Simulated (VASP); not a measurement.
ZrC:

```
CELL_PARAMETERS angstrom
0.00000 2.35021 2.35021
2.35021 0.00000 2.35021
2.35021 2.35021 0.00000
ATOMIC_POSITIONS crystal
Zr 0.50000 0.50000 0.50000
C 0.00000 0.00000 0.00000
```

Base run:

| Item | Value |
| --- | --- |
| Program | VASP 6.6.1 |
| Functional | revPBE |
| Potentials or basis | VASP PAW PBE potentials, release 64 (Zr_sv, C) |
| Cutoff | 600 eV |
| k mesh | 8 × 8 × 8 |
| Occupations | gaussian, width 0.05 eV |
| Spin | no spin polarisation |

Its results: band gap on the k mesh zero (bands 8 and 9 overlap by 1.31 eV); pressure 3.7 GPa.

**Question.** The run is repeated on the same cell with these changes: functional from revPBE to PBEsol. What comes out?

**Answer.** Band gap on the k mesh zero (bands 8 and 9 overlap by 1.33 eV); pressure -4.3 GPa.

PBEsol binds more tightly than revPBE, so the same cell stands under less pressure.

Caveats: the PAW data sets were made with another functional, which shifts forces and pressure a little; the cell stands under pressure (at least some runs); the cell stands under tension (at least some runs).

Wall-clock times with 2 atoms in the input: PBEsol single point, 12 s; revPBE single point, 20 s. They ran on one MPI rank of Intel Xeon 8481C. Launch command: `mpirun -np 1 vasp_std > vasp.out`. This isn't a like-for-like benchmark. The hosts were shared with other jobs, which can slow a run.
